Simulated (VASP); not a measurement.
# CuO (P4/nmm) in VASP: notebook

Runs on CuO. Level: PBE+U. Tasks: single point.

Program: VASP 6.6.1. These are calculated values, not measurements. Logs are shortened: lines on timing, memory, paths and dates and some standing lists are left out, and cuts for length are marked.

**1. The cell of the first run**

The structure is tetragonal, space group P4/nmm (No. 129). Conventional cell: a = 3.175 Å, b = 3.175 Å, c = 4.650 Å, α = 90.00°, β = 90.00°, γ = 90.00°. Cu (site symmetry -4m2) has 4 O at 2.02 Å and 4 Cu at 2.25 Å within 2.7 Å. Within 2.7 Å of O (site symmetry 4mm) lie 4 Cu at 2.02 Å.

**2. Single point, PBE+U**

File INCAR:

```
ALGO     = Normal         # electronic algorithm
EDIFF    = 1E-6           # SCF threshold, eV
ENCUT    = 820            # plane-wave cutoff, eV
GGA      = PE             # functional
GGA_COMPAT= False        
ISIF     = 2              # what is computed and relaxed
ISMEAR   = -1             # smearing method
LASPH    = True           # aspherical terms in the spheres
LCHARG   = False          # write CHGCAR
LDAU     = True           # DFT+U
LDAUJ    = 0 0          
LDAUL    = 2 -1           # shell
LDAUPRINT= 1            
LDAUTYPE = 2            
LDAUU    = 4 0            # U, eV
LMAXMIX  = 4              # l up to which the mixer works
LREAL    = False          # projectors in reciprocal space
LWAVE    = False          # write WAVECAR
NBANDS   = 33             # bands
NELM     = 200            # most SCF steps
PREC     = Accurate       # precision mode
SIGMA    = 0.05           # smearing width, eV
```

File KPOINTS:

```
k-points
0
Gamma
  8 8 6
```

File POSCAR:

```
CuO
1.0
    3.1754955000      0.0000000000      0.0000000000
    0.0000000000      3.1754955000      0.0000000000
    0.0000000000      0.0000000000      4.6495318700
Cu O
2 2
Direct
    0.0000000000      0.0000000000      0.0000000000
    0.5000000000      0.5000000000      0.0000000000
    0.5000000000      0.0000000000      0.2670000000
    0.0000000000      0.5000000000      0.7330000000
```

Potentials or basis: VASP PAW PBE potentials, release 64 (Cu_sv_GW, O).

Command:

```console
> cat potpaw_PBE.64/Cu_sv_GW/POTCAR potpaw_PBE.64/O/POTCAR > POTCAR
> mpirun -np 1 vasp_std > vasp.out
```

OUTCAR:

```text
EDIFF = 1E-6
   ENCUT = 820
   GGA = PE
   ISIF = 2
   ISMEAR = -1
   LASPH = True
   LREAL = False
   NELM = 200
   PREC = Accurate

 ion  position               nearest neighbor table
   1  0.000  0.000  0.000-   3 2.02   4 2.02   4 2.02   3 2.02   2 2.25   2 2.25   2 2.25   2 2.25

   2  0.500  0.500  0.000-   3 2.02   4 2.02   3 2.02   4 2.02   1 2.25   1 2.25   1 2.25   1 2.25

   3  0.500  0.000  0.267-   1 2.02   2 2.02   2 2.02   1 2.02
   4  0.000  0.500  0.733-   1 2.02   2 2.02   1 2.02   2 2.02

  LATTYP: Found a simple tetragonal cell.
 ALAT       =     3.1754955000
 C/A-ratio  =     1.4641909806

  Lattice vectors:

 A1 = (   3.1754955000,   0.0000000000,   0.0000000000)
 A2 = (   0.0000000000,   3.1754955000,   0.0000000000)
 A3 = (   0.0000000000,   0.0000000000,   4.6495318700)

Analysis of symmetry for initial positions (statically):
=====================================================================
 Subroutine PRICEL returns:
 Original cell was already a primitive cell.

 Routine SETGRP: Setting up the symmetry group for a
 simple tetragonal supercell.

 Subroutine GETGRP returns: Found 16 space group operations
 (whereof  8 operations were pure point group operations)
 out of a pool of 16 trial point group operations.

The static configuration has the point symmetry D_2d.
 The point group associated with its full space group is D_4h.

Analysis of symmetry for dynamics (positions and initial velocities):
=====================================================================
 Subroutine PRICEL returns:
 Original cell was already a primitive cell.

 Routine SETGRP: Setting up the symmetry group for a
 simple tetragonal supercell.

 Subroutine GETGRP returns: Found 16 space group operations
 (whereof  8 operations were pure point group operations)
 out of a pool of 16 trial point group operations.

The dynamic configuration has the point symmetry D_2d.
 The point group associated with its full space group is D_4h.

 Subroutine INISYM returns: Found 16 space group operations
 (whereof  8 operations are pure point group operations),
 and found     1 'primitive' translations

----------------------------------------------------------------------------------------

                                     Primitive cell

  volume of cell :      46.8848

  direct lattice vectors                    reciprocal lattice vectors
     3.175495500  0.000000000  0.000000000     0.314911484  0.000000000  0.000000000
     0.000000000  3.175495500  0.000000000     0.000000000  0.314911484  0.000000000
     0.000000000  0.000000000  4.649531870     0.000000000  0.000000000  0.215075416

  length of vectors
     3.175495500  3.175495500  4.649531870     0.314911484  0.314911484  0.215075416

  position of ions in fractional coordinates (direct lattice)
     0.000000000  0.000000000  0.000000000
     0.500000000  0.500000000  0.000000000
     0.500000000  0.000000000  0.267000000
     0.000000000  0.500000000  0.733000000

  ion indices of the primitive-cell ions
   primitive index   ion index
                 1           1
                 2           2
                 3           3
                 4           4

[... 94 lines left out ...]
  Thomas-Fermi vector in A             =   2.757704
   LORBIT       =      0    0 simple, 1 ext, 2 COOP (PROOUT), +10 PAW based schemes
 LDA+U is selected, type is set to LDAUTYPE =  2
   angular momentum for each species LDAUL =     2   -1
   U (eV)           for each species LDAUU =   4.0  0.0
   J (eV)           for each species LDAUJ =   0.0  0.0
   GGA     = PE    functional components
   LHFCALC =     F    Hartree Fock is set to
   AEXX    =    0.0000 exact exchange contribution
   IVDW    =     0    specifies the selected vdW correction
   LEPSILON=     F    determine dielectric tensor
   LRPA    =     F    only Hartree local field effects (RPA)
 non-spin polarized calculation
  energy-cutoff  :      820.00
  volume of cell :       46.88
 maximum number of plane-waves:      2541
 NGX is ok and might be reduce to    30

atom =   1  type =  1  l = 2

 onsite density matrix

spin component  1

  0.9207 -0.0000 -0.0000  0.0000 -0.0000
 -0.0000  0.8717  0.0000  0.0000  0.0000
 -0.0000  0.0000  0.9274  0.0000 -0.0000
  0.0000  0.0000  0.0000  0.8717  0.0000
 -0.0000  0.0000 -0.0000  0.0000  0.9260

spin component  2

  0.9207 -0.0000 -0.0000  0.0000 -0.0000
 -0.0000  0.8717  0.0000  0.0000  0.0000
 -0.0000  0.0000  0.9274  0.0000 -0.0000
  0.0000  0.0000  0.0000  0.8717  0.0000
 -0.0000  0.0000 -0.0000  0.0000  0.9260

 occupancies and eigenvectors

  o =  0.8717  v =  0.0000  0.5551  0.0000  0.8318 -0.0000  0.0000  0.0000  0.0000  0.0000  0.0000      0.0000  0.0000  0.0000  0.0000  0.0000  0.0000  0.0000  0.0000  0.0000  0.0000
  o =  0.8717  v =  0.0000  0.0000  0.0000  0.0000  0.0000  0.0000  0.5551  0.0000  0.8318 -0.0000      0.0000  0.0000  0.0000  0.0000  0.0000  0.0000  0.0000  0.0000  0.0000  0.0000
  o =  0.8717  v =  0.0000 -0.8318  0.0000  0.5551 -0.0000  0.0000  0.0000  0.0000  0.0000  0.0000      0.0000  0.0000  0.0000  0.0000  0.0000  0.0000  0.0000  0.0000  0.0000  0.0000
  o =  0.8717  v =  0.0000  0.0000  0.0000  0.0000  0.0000  0.0000 -0.8318  0.0000  0.5551 -0.0000      0.0000  0.0000  0.0000  0.0000  0.0000  0.0000  0.0000  0.0000  0.0000  0.0000
  o =  0.9207  v =  0.0000  0.0000  0.0000  0.0000  0.0000  1.0000  0.0000  0.0000  0.0000  0.0000      0.0000  0.0000  0.0000  0.0000  0.0000  0.0000  0.0000  0.0000  0.0000  0.0000
  o =  0.9207  v =  1.0000  0.0000  0.0000  0.0000  0.0000  0.0000  0.0000  0.0000  0.0000  0.0000      0.0000  0.0000  0.0000  0.0000  0.0000  0.0000  0.0000  0.0000  0.0000  0.0000
  o =  0.9260  v =  0.0000  0.0000  0.0000  0.0000  1.0000  0.0000  0.0000  0.0000  0.0000  0.0000      0.0000  0.0000  0.0000  0.0000  0.0000  0.0000  0.0000  0.0000  0.0000  0.0000
  o =  0.9260  v =  0.0000  0.0000  0.0000  0.0000  0.0000  0.0000  0.0000  0.0000  0.0000  1.0000      0.0000  0.0000  0.0000  0.0000  0.0000  0.0000  0.0000  0.0000  0.0000  0.0000
  o =  0.9274  v =  0.0000  0.0000  0.0000  0.0000  0.0000  0.0000  0.0000  1.0000 -0.0000 -0.0000      0.0000  0.0000  0.0000  0.0000  0.0000  0.0000  0.0000  0.0000  0.0000  0.0000
  o =  0.9274  v =  0.0000  0.0000  1.0000 -0.0000 -0.0000  0.0000  0.0000  0.0000  0.0000  0.0000      0.0000  0.0000  0.0000  0.0000  0.0000  0.0000  0.0000  0.0000  0.0000  0.0000

atom =   2  type =  1  l = 2

 onsite density matrix

spin component  1

  0.9207 -0.0000  0.0000  0.0000  0.0000
 -0.0000  0.8717  0.0000  0.0000  0.0000
  0.0000  0.0000  0.9274  0.0000 -0.0000
  0.0000  0.0000  0.0000  0.8717  0.0000
  0.0000  0.0000 -0.0000  0.0000  0.9260

spin component  2

  0.9207 -0.0000  0.0000  0.0000  0.0000
 -0.0000  0.8717  0.0000  0.0000  0.0000
  0.0000  0.0000  0.9274  0.0000 -0.0000
  0.0000  0.0000  0.0000  0.8717  0.0000
  0.0000  0.0000 -0.0000  0.0000  0.9260

 occupancies and eigenvectors

  o =  0.8717  v =  0.0000  0.5186  0.0000  0.8550  0.0000  0.0000  0.0000  0.0000  0.0000  0.0000      0.0000  0.0000  0.0000  0.0000  0.0000  0.0000  0.0000  0.0000  0.0000  0.0000
  o =  0.8717  v =  0.0000 -0.8550 -0.0000  0.5186  0.0000  0.0000  0.0000  0.0000  0.0000  0.0000      0.0000  0.0000  0.0000  0.0000  0.0000  0.0000  0.0000  0.0000  0.0000  0.0000
  o =  0.8717  v =  0.0000  0.0000  0.0000  0.0000  0.0000  0.0000  0.5186  0.0000  0.8550  0.0000      0.0000  0.0000  0.0000  0.0000  0.0000  0.0000  0.0000  0.0000  0.0000  0.0000
  o =  0.8717  v =  0.0000  0.0000  0.0000  0.0000  0.0000  0.0000 -0.8550 -0.0000  0.5186  0.0000      0.0000  0.0000  0.0000  0.0000  0.0000  0.0000  0.0000  0.0000  0.0000  0.0000
  o =  0.9207  v =  0.0000  0.0000  0.0000  0.0000  0.0000  1.0000  0.0000  0.0000  0.0000  0.0000      0.0000  0.0000  0.0000  0.0000  0.0000  0.0000  0.0000  0.0000  0.0000  0.0000
  o =  0.9207  v =  1.0000  0.0000  0.0000  0.0000  0.0000  0.0000  0.0000  0.0000  0.0000  0.0000      0.0000  0.0000  0.0000  0.0000  0.0000  0.0000  0.0000  0.0000  0.0000  0.0000
  o =  0.9260  v =  0.0000  0.0000  0.0000 -0.0000  1.0000  0.0000  0.0000  0.0000  0.0000  0.0000      0.0000  0.0000  0.0000  0.0000  0.0000  0.0000  0.0000  0.0000  0.0000  0.0000
  o =  0.9260  v =  0.0000  0.0000  0.0000  0.0000  0.0000  0.0000  0.0000  0.0000 -0.0000  1.0000      0.0000  0.0000  0.0000  0.0000  0.0000  0.0000  0.0000  0.0000  0.0000  0.0000
  o =  0.9274  v =  0.0000  0.0000  0.0000  0.0000  0.0000  0.0000 -0.0000  1.0000  0.0000 -0.0000      0.0000  0.0000  0.0000  0.0000  0.0000  0.0000  0.0000  0.0000  0.0000  0.0000
  o =  0.9274  v =  0.0000 -0.0000  1.0000  0.0000 -0.0000  0.0000  0.0000  0.0000  0.0000  0.0000      0.0000  0.0000  0.0000  0.0000  0.0000  0.0000  0.0000  0.0000  0.0000  0.0000

 number of electron      49.9999975 magnetization

 Free energy of the ion-electron system (eV)
  ---------------------------------------------------
  ext. energy  EPLUGINS =         0.00000000
  ---------------------------------------------------
  free energy    TOTEN  =       -12.64235134 eV

  energy without entropy =      -12.59498489  energy(sigma->0) =      -12.61866812

 E-fermi :   2.7020     XC(G=0): -11.0112

 val. band max:        2.6894158448   @ k =   0.5000   0.0000   0.3333
 cond. band min:       2.7232631372   @ k =   0.2500   0.1250   0.3333
 fundamental gap:      0.0338472924
 Fermi energy:         2.7019544027

 k-point     1 :       0.0000    0.0000    0.0000
  band No.  band energies     occupation
      1    -108.4401      2.00000
      2    -108.3841      2.00000
      3     -65.9468      2.00000
      4     -65.9468      2.00000
      5     -65.8522      2.00000
      6     -65.8040      2.00000
[... 853 lines left out ...]
     32      16.1972      0.00000
     33      17.6040      0.00000

 [... further k-points ...]
[... 5 lines left out ...]
  --------------------------------------------------------------------------------------
  -------------------------------------------------------------------------------------
  Total        7.7376791      7.7376791     -2.8401708      0.0000000      0.0000000     -0.0000000
  in kB      264.4168132    264.4168132    -97.0560945      0.0000000      0.0000000     -0.0000000
  external PRESSURE =     143.9258440 kB  Pullay stress =       0.0000000 kB

 VOLUME and BASIS-vectors are now :
 -----------------------------------------------------------------------------
  energy-cutoff  :      820.00
  volume of cell :       46.88
      direct lattice vectors                 reciprocal lattice vectors
     3.175495500  0.000000000  0.000000000     0.314911484  0.000000000  0.000000000
     0.000000000  3.175495500  0.000000000     0.000000000  0.314911484  0.000000000
     0.000000000  0.000000000  4.649531870     0.000000000  0.000000000  0.215075416

 POSITION                                       TOTAL-FORCE (eV/Angst)
 -----------------------------------------------------------------------------------
      0.00000      0.00000      0.00000         0.000000     -0.000000      0.000000
      1.58775      1.58775      0.00000         0.000000      0.000000      0.000000
      1.58775      0.00000      1.24143         0.000000      0.000000     -0.949464
      0.00000      1.58775      3.40811         0.000000     -0.000000      0.949464
 -----------------------------------------------------------------------------------
    total drift:                                0.000000      0.000000      0.000000

  FREE ENERGIE OF THE ION-ELECTRON SYSTEM (eV)
  ---------------------------------------------------
  free  energy   TOTEN  =       -12.6423513412 eV

  energy  without entropy=      -12.5949848933  energy(sigma->0) =      -12.61866812
```

Wall time 1.9 min (1 thread of Intel Xeon 6975P-C (Granite Rapids), shared host); peak memory 0.32 GiB.

Results:

- Free energy: -12.6424 eV
- Pressure: 14.4 GPa
- Largest force: 0.949 eV/Å
- Band gap on the k mesh: zero (bands 25 and 26 overlap by 1.17 eV)

Forces in eV/Å, atoms in the order of the input:
```
Cu   0.000  0.000  0.000
Cu   0.000  0.000  0.000
O    0.000  0.000 -0.949
O    0.000  0.000  0.949
```

Levels at points of the mesh, in eV from the Fermi level:
```tsv
k point	band 22	band 23	band 24	band 25	band 26	band 27	band 28	band 29
(0.00, 0.00, 0.00)	-1.11	-0.88	-0.18	0.51	0.51	1.54	6.84	11.53
(0.50, 0.00, 0.00)	-2.62	-0.31	-0.31	0.02	0.02	5.68	5.68	11.05
(0.50, 0.50, 0.00)	-1.86	-1.65	-1.65	-0.66	-0.66	5.99	5.99	9.71
(0.00, 0.00, 0.50)	-0.97	-0.88	-0.69	0.32	0.32	3.13	6.01	11.51
(0.50, 0.00, 0.50)	-2.71	0.06	0.06	0.09	0.09	5.54	5.54	10.09
(0.50, 0.50, 0.50)	-1.98	-1.86	-1.86	-0.52	-0.52	6.92	6.92	9.70
```

Eigenvalues of the final occupation matrices:
```tsv
site	spin	trace	eigenvalues
site 1 d	1	4.52	0.87 0.87 0.92 0.93 0.93
site 1 d	2	4.52	0.87 0.87 0.92 0.93 0.93
site 2 d	1	4.52	0.87 0.87 0.92 0.93 0.93
site 2 d	2	4.52	0.87 0.87 0.92 0.93 0.93
```

Caveat: the stress differs along the axes, from -10 to 26 GPa; U without spin polarisation on a metal has little footing.

**3. Single point, PBE+U**

File INCAR:

```
SYSTEM = CuO
ALGO = Normal ; EDIFF = 1E-6
ENCUT = 820 ; GGA = PE
GGA_COMPAT = .FALSE. ; ISIF = 2
ISMEAR = -1 ; LASPH = .TRUE.
LCHARG = .FALSE. ; LDAU = .TRUE.
LDAUJ = 0 0 ; LDAUL = 2 -1
LDAUPRINT = 1 ; LDAUTYPE = 2
LDAUU = 6 0 ; LMAXMIX = 4
LREAL = .FALSE. ; LWAVE = .FALSE.
NBANDS = 33 ; NELM = 200
PREC = Accurate ; SIGMA = 0.05
```

File KPOINTS:

```
k-points
0
G
  8 8 6
  0 0 0
```

POSCAR is that of step 2.

Potentials or basis: VASP PAW PBE potentials, release 64 (Cu_sv_GW, O).

Command:

```console
> cat potpaw_PBE.64/Cu_sv_GW/POTCAR potpaw_PBE.64/O/POTCAR > POTCAR
> mpirun -np 1 vasp_std > vasp.out
```

OUTCAR:

```text
SYSTEM = CuO
   EDIFF = 1E-6
   ENCUT = 820
   GGA = PE
   ISIF = 2
   ISMEAR = -1
   LASPH = .TRUE.
   LREAL = .FALSE.
   NELM = 200
   PREC = Accurate

 ion  position               nearest neighbor table
   1  0.000  0.000  0.000-   3 2.02   4 2.02   4 2.02   3 2.02   2 2.25   2 2.25   2 2.25   2 2.25

   2  0.500  0.500  0.000-   3 2.02   4 2.02   3 2.02   4 2.02   1 2.25   1 2.25   1 2.25   1 2.25

   3  0.500  0.000  0.267-   1 2.02   2 2.02   2 2.02   1 2.02
   4  0.000  0.500  0.733-   1 2.02   2 2.02   1 2.02   2 2.02

  LATTYP: Found a simple tetragonal cell.
[... 1136 lines left out ...]
  --------------------------------------------------------------------------------------
  -------------------------------------------------------------------------------------
  Total        7.4017079      7.4017079     -2.8889994      0.0000000      0.0000000      0.0000000
  in kB      252.9357929    252.9357929    -98.7246947      0.0000000      0.0000000      0.0000000
  external PRESSURE =     135.7156303 kB  Pullay stress =       0.0000000 kB

 VOLUME and BASIS-vectors are now :
 -----------------------------------------------------------------------------
  energy-cutoff  :      820.00
  volume of cell :       46.88
      direct lattice vectors                 reciprocal lattice vectors
     3.175495500  0.000000000  0.000000000     0.314911484  0.000000000  0.000000000
     0.000000000  3.175495500  0.000000000     0.000000000  0.314911484  0.000000000
     0.000000000  0.000000000  4.649531870     0.000000000  0.000000000  0.215075416

 POSITION                                       TOTAL-FORCE (eV/Angst)
 -----------------------------------------------------------------------------------
      0.00000      0.00000      0.00000        -0.000000     -0.000000      0.000000
      1.58775      1.58775      0.00000         0.000000      0.000000      0.000000
      1.58775      0.00000      1.24143        -0.000000      0.000000     -0.961801
      0.00000      1.58775      3.40811        -0.000000      0.000000      0.961801
 -----------------------------------------------------------------------------------
    total drift:                                0.000000      0.000000      0.000000

  FREE ENERGIE OF THE ION-ELECTRON SYSTEM (eV)
  ---------------------------------------------------
  free  energy   TOTEN  =       -10.9577281586 eV

  energy  without entropy=      -10.9133334964  energy(sigma->0) =      -10.93553083
```

OSZICAR:

```text
N       E                     dE             d eps       ncg     rms          rms(c)
DAV:   1     0.104285868286E+04    0.10429E+04   -0.39095E+04  6108   0.577E+03
DAV:   2     0.952073760188E+02   -0.94765E+03   -0.90860E+03  6593   0.134E+03
DAV:   3    -0.820358451352E+01   -0.10341E+03   -0.10112E+03  7562   0.486E+02
DAV:   4    -0.141105230436E+02   -0.59069E+01   -0.58750E+01  6464   0.133E+02
DAV:   5    -0.143479187477E+02   -0.23740E+00   -0.23719E+00  6816   0.219E+01    0.149E+01
DAV:   6    -0.159832183611E+02   -0.16353E+01   -0.36028E+01  7104   0.353E+02    0.163E+01
DAV:   7    -0.108770516759E+02    0.51062E+01   -0.12689E+01  6576   0.229E+02    0.462E+00
DAV:   8    -0.109350149866E+02   -0.57963E-01   -0.14316E+00  7368   0.209E+01    0.223E+00
DAV:   9    -0.109551041948E+02   -0.20089E-01   -0.59675E-02  7592   0.116E+01    0.441E-01
DAV:  10    -0.109573546498E+02   -0.22505E-02   -0.63827E-03  7704   0.408E+00    0.111E-01
DAV:  11    -0.109576917708E+02   -0.33712E-03   -0.12163E-03  7095   0.126E+00    0.352E-02
DAV:  12    -0.109577211623E+02   -0.29391E-04   -0.95265E-05  7000   0.764E-01    0.213E-02
DAV:  13    -0.109577273252E+02   -0.61629E-05   -0.17182E-05  5328   0.256E-01    0.391E-03
DAV:  14    -0.109577281586E+02   -0.83340E-06   -0.11223E-06  3560   0.592E-02
   1 F= -.10957728E+02 E0= -.10935531E+02  d E =-.443947E-01
```

Run time: 2.4 min. Hardware: 1 thread of Intel Xeon 6975P-C (Granite Rapids), shared host; peak memory 0.32 GiB.

What came out:

* Free energy: -10.9577 eV
* Pressure: 13.6 GPa
* Largest force: 0.962 eV/Å
* Band gap on the k mesh: zero (bands 25 and 26 overlap by 1.34 eV)

Forces on the atoms (eV/Å):
```
Cu   0.000  0.000  0.000
Cu   0.000  0.000  0.000
O    0.000  0.000 -0.962
O    0.000  0.000  0.962
```

Eigenvalues of the final occupation matrices:
```
    site  spin  trace               eigenvalues
site 1 d     1   4.55  0.88 0.88 0.93 0.93 0.93
site 1 d     2   4.55  0.88 0.88 0.93 0.93 0.93
site 2 d     1   4.55  0.88 0.88 0.93 0.93 0.93
site 2 d     2   4.55  0.88 0.88 0.93 0.93 0.93
```

Caveat: the stress differs along the axes, from -10 to 25 GPa; U without spin polarisation on a metal has little footing.

The gap in the log of VASP goes by the Fermi energy; the results here count the filled bands.